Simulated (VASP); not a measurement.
# Cs8Sn8HI24 (a cell with a defect) in VASP: single point with PBEsol

Aim: the single point of Cs8Sn8HI24 (a cell with a defect) with PBEsol.

All numbers are computed with VASP 6.6.1; they aren't measurements. Logs are shortened: lines on timing, memory, paths and dates and some standing lists are left out, and cuts for length are marked.

## (1) The cell of the first run

The cell holds a defect, 41 atoms: a = 12.314 Å, b = 12.314 Å, c = 12.314 Å, α = 90.00°, β = 90.00°, γ = 90.00°.

## (2) Single point, PBEsol, collinear spin

The input, INCAR:

```
SYSTEM = Cs8Sn8HI24
ALGO = Normal ; EDIFF = 1E-6
ENCUT = 400 ; GGA = PS
GGA_COMPAT = .False. ; ISIF = 2
ISMEAR = -1 ; ISPIN = 2
ISYM = -1 ; KPAR = 1
LASPH = .True. ; LCHARG = .True.
LELF = .True. ; LORBIT = 11
LREAL = Auto ; LVHAR = .True.
LWAVE = .False. ; MAGMOM = 0 0 0 0 0 0.143 0 0.143 0 0 0 0 0 0 0 0 0 0 0 0.143 0 0 0 0.143 0 0 0 0 0 0 0.143 0.143 0 0 0 0 0 0 0 0 0.143
NBANDS = 206 ; NELM = 200
PREC = Accurate ; SIGMA = 0.05
```

The input, KPOINTS:

```
explicit points
1
Reciprocal
  0.25000000   0.25000000   0.25000000 1
```

The input, POSCAR:

```
Cs8Sn8HI24
1.0
   12.3144620000      0.0000000000      0.0000000000
    0.0000000000     12.3144620000      0.0000000000
    0.0000000000      0.0000000000     12.3144620000
Cs Sn I H
8 8 24 1
Direct
    0.9986060000      0.9997390000      0.0001820000
    0.0013860000      0.0011600000      0.4994090000
    0.9997100000      0.5004070000      0.0014770000
    0.9992690000      0.4985950000      0.5000800000
    0.4981480000      0.0006080000      0.9992580000
    0.4988740000      0.9998400000      0.5008530000
    0.5020890000      0.4986030000      0.9986560000
    0.5010870000      0.5010900000      0.4989750000
    0.2503560000      0.2504220000      0.2497230000
    0.2507910000      0.2499730000      0.7499370000
    0.2497040000      0.7505060000      0.2497570000
    0.2501590000      0.7498390000      0.7498490000
    0.7502130000      0.2500980000      0.2502720000
    0.7509650000      0.2503970000      0.7501940000
    0.7493480000      0.7505050000      0.2503040000
    0.7500490000      0.7505960000      0.7501340000
    0.2481060000      0.2516570000      0.9994980000
    0.2497680000      0.2515870000      0.4995650000
    0.2499090000      0.7525090000      0.9993460000
    0.2518300000      0.7509620000      0.4993190000
    0.7508870000      0.2518530000      0.9996990000
    0.7490030000      0.2505020000      0.4996750000
    0.7508290000      0.7503030000      0.9998080000
    0.7480560000      0.7511290000      0.4998100000
    0.9993970000      0.2510380000      0.2504010000
    0.9995700000      0.2497060000      0.7484160000
    0.9997870000      0.7518550000      0.2502380000
    0.0000530000      0.7495470000      0.7478430000
    0.4994430000      0.2502110000      0.2479720000
    0.4995110000      0.2491840000      0.7512050000
    0.4997690000      0.7514950000      0.2491860000
    0.5003120000      0.7506040000      0.7501230000
    0.2489890000      0.0012320000      0.2493980000
    0.2492630000      0.0007400000      0.7491230000
    0.2497820000      0.5014400000      0.2493080000
    0.2501140000      0.5007770000      0.7508500000
    0.7496540000      0.0009350000      0.2496340000
    0.7500950000      0.0002060000      0.7515930000
    0.7496920000      0.5010570000      0.2498980000
    0.7491220000      0.5002480000      0.7494020000
    0.5002260000      0.7509130000      0.4992820000
```

Potentials or basis: VASP PAW PBE potentials, release 64 (Cs_sv, Sn_d, I, H).

On the command line:

```bash
cat potpaw_PBE.64/Cs_sv/POTCAR potpaw_PBE.64/Sn_d/POTCAR potpaw_PBE.64/I/POTCAR potpaw_PBE.64/H/POTCAR > POTCAR
mpirun -np 4 vasp_std > vasp.out
```

OUTCAR:

```text
SYSTEM = Cs8Sn8HI24
   EDIFF = 1E-6
   ENCUT = 400
   GGA = PS
   ISIF = 2
   ISMEAR = -1
   ISPIN = 2
   ISYM = -1
   LASPH = .True.
   LORBIT = 11
   LREAL = Auto
   NELM = 200
   PREC = Accurate

 ion  position               nearest neighbor table
   1  0.999  1.000  0.000-
   2  0.001  0.001  0.499-
   3  1.000  0.500  0.001-
   4  0.999  0.499  0.500-
   5  0.498  0.001  0.999-
   6  0.499  1.000  0.501-
   7  0.502  0.499  0.999-
   8  0.501  0.501  0.499-
   9  0.250  0.250  0.250-  29 3.07  33 3.07  18 3.08  17 3.08  25 3.09  35 3.09
  10  0.251  0.250  0.750-  30 3.06  34 3.07  17 3.07  18 3.08  36 3.09  26 3.09
  11  0.250  0.751  0.250-  35 3.07  20 3.07  27 3.08  31 3.08  19 3.08  33 3.09
  12  0.250  0.750  0.750-  36 3.07  19 3.07  28 3.08  32 3.08  20 3.09  34 3.09
  13  0.750  0.250  0.250-  37 3.07  25 3.07  22 3.07  21 3.09  29 3.09  39 3.09
  14  0.751  0.250  0.750-  26 3.06  21 3.07  40 3.08  38 3.08  22 3.09  30 3.10
  15  0.749  0.751  0.250-  39 3.07  24 3.07  31 3.07  37 3.08  27 3.08  23 3.08
  16  0.750  0.751  0.750-  38 3.07  23 3.07  32 3.08  28 3.08  24 3.08  40 3.08
  17  0.248  0.252  0.999-  10 3.07   9 3.08
  18  0.250  0.252  0.500-   9 3.08  10 3.08
  19  0.250  0.753  0.999-  12 3.07  11 3.08
  20  0.252  0.751  0.499-  11 3.07  12 3.09
  21  0.751  0.252  1.000-  14 3.07  13 3.09
  22  0.749  0.251  0.500-  13 3.07  14 3.09
[... 16 lines left out ...]
  39  0.750  0.501  0.250-  15 3.07  13 3.09
  40  0.749  0.500  0.749-  14 3.08  16 3.08
  41  0.500  0.751  0.499-

IMPORTANT INFORMATION: All symmetrisations will be switched off!
NOSYMM: (Re-)initialisation of all symmetry stuff for point group C_1.

----------------------------------------------------------------------------------------

                                     Primitive cell

  volume of cell :    1867.4386

  direct lattice vectors                    reciprocal lattice vectors
    12.314462000  0.000000000  0.000000000     0.081205334  0.000000000  0.000000000
     0.000000000 12.314462000  0.000000000     0.000000000  0.081205334  0.000000000
     0.000000000  0.000000000 12.314462000     0.000000000  0.000000000  0.081205334

  length of vectors
    12.314462000 12.314462000 12.314462000     0.081205334  0.081205334  0.081205334

  position of ions in fractional coordinates (direct lattice)
     0.998606000  0.999739000  0.000182000
     0.001386000  0.001160000  0.499409000
     0.999710000  0.500407000  0.001477000
     0.999269000  0.498595000  0.500080000
     0.498148000  0.000608000  0.999258000
     0.498874000  0.999840000  0.500853000
[... 33 lines left out ...]
     0.749122000  0.500248000  0.749402000
     0.500226000  0.750913000  0.499282000

  ion indices of the primitive-cell ions
   primitive index   ion index
                 1           1
                 2           2
                 3           3
                 4           4
                 5           5
                 6           6
[... 33 lines left out ...]
                40          40
                41          41

----------------------------------------------------------------------------------------

 KPOINTS: explicit points

Read explicit list of k-points.

 Found      1 k-points:

 Following reciprocal coordinates:
            Coordinates               Weight
  0.250000  0.250000  0.250000      1.000000
   k-points           NKPTS =      1   k-points in BZ     NKDIM =      1   number of bands    NBANDS=    208
   number of dos      NEDOS =    301   number of ions     NIONS =     41
   total plane-waves  NPLWV = 512000
   dimension x,y,z NGX =    80 NGY =   80 NGZ =   80
   dimension x,y,z NGXF=   160 NGYF=  160 NGZF=  160
   ions per type =               8   8  24   1
   NGX,Y,Z   is equivalent  to a cutoff of  10.80, 10.80, 10.80 a.u.
   NGXF,Y,Z  is equivalent  to a cutoff of  21.60, 21.60, 21.60 a.u.
 SYSTEM =  Cs8Sn8HI24
   PREC   = accura    normal or accurate (medium, high low for compatibility)
   ISTART =      0    job   : 0-new  1-cont  2-samecut
   ICHARG =      2    charge: 1-file 2-atom 10-const
   ISPIN  =      2    spin polarized calculation?
   LNONCOLLINEAR =      F non collinear calculations
   LSORBIT =      F    spin-orbit coupling
   LASPH  =      T    aspherical Exc in radial PAW
   ENCUT  =  400.0 eV  29.40 Ry    5.42 a.u.  20.08 20.08 20.08*2*pi/ulx,y,z
   NELM   =    200;   NELMIN=  2; NELMDL= -5     # of ELM steps
   EDIFF  = 0.1E-05   stopping-criterion for ELM
   LREAL  =      T    real-space projection
   EDIFFG = 0.1E-04   stopping-criterion for IOM
   NSW    =      0    number of steps for IOM
   IBRION =     -1    ionic relax: 0-MD 1-quasi-New 2-CG
   NFREE  =      0    steps in history (QN), initial steepest desc. (CG)
   ISIF   =      2    stress and relaxation
   ISYM   =     -1    0-nonsym 1-usesym 2-fastsym
   POTIM  = 0.5000    time-step for ionic-motion
   TEBEG  =    0.0;   TEEND  =   0.0 temperature during run
   PSTRESS=    0.0 pullay stress
   NELECT =     353.0000    total number of electrons
   NUPDOWN=      -1.0000    fix difference up-down
   EMIN   =  10.00;   EMAX   =-10.00  energy-range for DOS
   EFERMI =   0.00;   METHOD = LEGACY
   ISMEAR =    -1;   SIGMA  =   0.05  broadening in eV -4-tet -1-fermi 0-gaus
   EFERMI_NEDOS =   21; number of points for ismear=-14 and -15
   IALGO  =     38    algorithm
   IMIX   =      4    mixing-type and parameters
     AMIX     =   0.40;   BMIX     =  1.00
     AMIX_MAG =   1.60;   BMIX_MAG =  1.00
  volume/ion in A,a.u.               =      45.55       307.37
  Fermi-wavevector in a.u.,A,eV,Ry     =   0.939545  1.775483 12.010474  0.882745
  Thomas-Fermi vector in A             =   2.066868
   LORBIT       =     11    0 simple, 1 ext, 2 COOP (PROOUT), +10 PAW based schemes
   GGA     = PS    functional components
   LHFCALC =     F    Hartree Fock is set to
   AEXX    =    0.0000 exact exchange contribution
   IVDW    =     0    specifies the selected vdW correction
   LEPSILON=     F    determine dielectric tensor
   LRPA    =     F    only Hartree local field effects (RPA)
 spin polarized calculation
  energy-cutoff  :      400.00
  volume of cell :     1867.44
 maximum number of plane-waves:     33935
 NGX is ok and might be reduce to    80

 number of electron     353.0000196 magnetization       1.0003743

 Free energy of the ion-electron system (eV)
  ---------------------------------------------------
  ext. energy  EPLUGINS =         0.00000000
  ---------------------------------------------------
  free energy    TOTEN  =      -122.44390024 eV

  energy without entropy =     -122.44390009  energy(sigma->0) =     -122.44390017

 E-fermi :   2.6862     XC(G=0):  -7.8097

 val. band max:        1.8356453167   @ k =   0.2500   0.2500   0.2500
 cond. band min:       3.5038361506   @ k =   0.2500   0.2500   0.2500
 fundamental gap:      1.6681908338
 Fermi energy:         2.6861681626

 spin component 1

 k-point     1 :       0.2500    0.2500    0.2500
  band No.  band energies     occupation
      1     -19.3090      1.00000
      2     -19.3054      1.00000
      3     -19.3053      1.00000
      4     -19.3034      1.00000
      5     -19.3018      1.00000
      6     -19.3012      1.00000
[... 180 lines left out ...]
    187       4.5964      0.00000
    188       4.6006      0.00000
 Fermi energy:         2.6861681626

 spin component 2

 k-point     1 :       0.2500    0.2500    0.2500
  band No.  band energies     occupation
      1     -19.3088      1.00000
      2     -19.3054      1.00000
      3     -19.3051      1.00000
      4     -19.3032      1.00000
      5     -19.3017      1.00000
      6     -19.3010      1.00000
[... 180 lines left out ...]
    187       4.5990      0.00000
    188       4.6014      0.00000
 [bands above 188 left out]

------------------------ aborting loop because EDIFF is reached ----------------------------------------

  FORCE on cell =-STRESS in cart. coord.  units (eV):
  Direction    XX          YY          ZZ          XY          YZ          ZX
  --------------------------------------------------------------------------------------
  -------------------------------------------------------------------------------------
  Total       -4.8815115     -4.7316367     -4.8912214     -0.6476407     -0.6496928     -0.6942853
  in kB       -4.1881147     -4.0595290     -4.1964453     -0.5556462     -0.5574069     -0.5956652
  external PRESSURE =      -4.1480297 kB  Pullay stress =       0.0000000 kB

 VOLUME and BASIS-vectors are now :
 -----------------------------------------------------------------------------
  energy-cutoff  :      400.00
  volume of cell :     1867.44
      direct lattice vectors                 reciprocal lattice vectors
    12.314462000  0.000000000  0.000000000     0.081205334  0.000000000  0.000000000
     0.000000000 12.314462000  0.000000000     0.000000000  0.081205334  0.000000000
     0.000000000  0.000000000 12.314462000     0.000000000  0.000000000  0.081205334

 POSITION                                       TOTAL-FORCE (eV/Angst)
 -----------------------------------------------------------------------------------
     12.29730     12.31125      0.00224        -0.000263     -0.000397      0.000875
      0.01707      0.01428      6.14995         0.002280      0.002346      0.000774
     12.31089      6.16224      0.01819         0.002074     -0.004165      0.001346
     12.30546      6.13993      6.15822         0.001463     -0.006456      0.001226
      6.13442      0.00749     12.30532        -0.000943      0.000885     -0.000113
      6.14336     12.31249      6.16774        -0.000331      0.003768      0.000157
[... 33 lines left out ...]
      9.22503      6.16028      9.22848        -0.003023      0.005088     -0.002850
      6.16001      9.24709      6.14839         0.001100     -0.004313     -0.000768
 -----------------------------------------------------------------------------------
    total drift:                               -0.022857      0.071619     -0.018894

  FREE ENERGIE OF THE ION-ELECTRON SYSTEM (eV)
  ---------------------------------------------------
  free  energy   TOTEN  =      -122.4439002355 eV

  energy  without entropy=     -122.4439000949  energy(sigma->0) =     -122.44390017

 total charge

# of ion       s       p       d       tot
------------------------------------------
    1        1.848   4.697   0.013   6.558
    2        1.848   4.697   0.013   6.558
    3        1.848   4.698   0.013   6.558
    4        1.848   4.698   0.013   6.558
    5        1.848   4.697   0.013   6.558
    6        1.848   4.695   0.015   6.559
[... 33 lines left out ...]
   40        1.510   2.768   0.013   4.291
   41        0.388   0.002   0.000   0.389
--------------------------------------------------
tot         62.459 109.459  80.376 252.293

 magnetization (x)

# of ion       s       p       d       tot
------------------------------------------
    1        0.000   0.000   0.000   0.000
    2        0.000   0.000   0.000   0.000
    3        0.000   0.000   0.000   0.000
    4        0.000   0.000   0.000   0.000
    5        0.000   0.000   0.000   0.000
    6        0.000   0.003   0.002   0.005
[... 33 lines left out ...]
   40        0.000   0.000   0.000   0.000
   41        0.315   0.000   0.000   0.315
--------------------------------------------------
tot          0.328   0.134   0.007   0.470
```

Run time: 8.9 min. Hardware: 4 MPI ranks of Intel Xeon Platinum 8375C at 2.90GHz (Ice Lake), shared host; peak memory 0.56 GiB.

Results:

- Free energy: -122.4439 eV
- Pressure: -0.4 GPa
- Largest force: 0.027 eV/Å
- Band gap on the k mesh: 1.67 eV
- Net moment: 1.00 μB per cell
- Site moments: Cs +0.00, +0.01 (each value once); Sn +0.00; I -0.00, +0.00, +0.03 (each value once); H +0.32 μB
- Valence electrons inside the program's atomic spheres: Cs 6.56; Sn 12.06; I 4.29, 4.28 (each value once); H 0.39

Forces in eV/Å, atoms in the order of the input:
```
Cs   0.000  0.000  0.001
Cs   0.002  0.002  0.001
Cs   0.002 -0.004  0.001
Cs   0.001 -0.006  0.001
Cs  -0.001  0.001  0.000
Cs   0.000  0.004  0.000
Cs  -0.001 -0.005  0.000
Cs   0.000 -0.004  0.001
Sn  -0.014  0.015  0.001
Sn  -0.018  0.014 -0.007
Sn   0.003  0.007 -0.006
Sn   0.004  0.013 -0.011
Sn  -0.013  0.013 -0.011
Sn  -0.025 -0.006 -0.007
Sn   0.007  0.006 -0.008
Sn   0.003 -0.009 -0.003
I   -0.002 -0.006  0.009
I    0.003  0.003  0.001
I   -0.001 -0.001  0.008
I    0.010  0.000  0.008
I    0.003  0.002  0.008
I   -0.006  0.000  0.010
I    0.001 -0.003  0.004
I   -0.009  0.000  0.005
I    0.009  0.005  0.003
I    0.017  0.003 -0.007
I   -0.004 -0.002  0.010
I    0.006 -0.001 -0.009
I    0.013  0.002 -0.008
I    0.021 -0.003  0.005
I   -0.001  0.000  0.003
I   -0.010  0.004 -0.003
I    0.000 -0.005  0.004
I   -0.002 -0.011 -0.001
I   -0.003 -0.013 -0.003
I    0.000 -0.009  0.003
I    0.003 -0.003 -0.004
I    0.004  0.004  0.003
I    0.000 -0.007  0.003
I   -0.003  0.005 -0.003
H    0.001 -0.004 -0.001
```

Levels at points of the mesh, in eV from the valence-band top:
Spin up:
```csv
k point,band 174,band 175,band 176,band 177,band 178,band 179,band 180,band 181
"(0.25, 0.25, 0.25)",-0.27,-0.27,-0.14,0.00,2.19,2.19,2.45,2.46
```
Spin down:
```tsv
k point	band 173	band 174	band 175	band 176	band 177	band 178	band 179	band 180
(0.25, 0.25, 0.25)	-0.28	-0.27	-0.27	-0.01	1.67	2.19	2.19	2.46
```

Caveat: the PAW data sets were made with another functional, which shifts forces and pressure a little; spin-orbit coupling is left out, which moves the levels of the heavy elements.
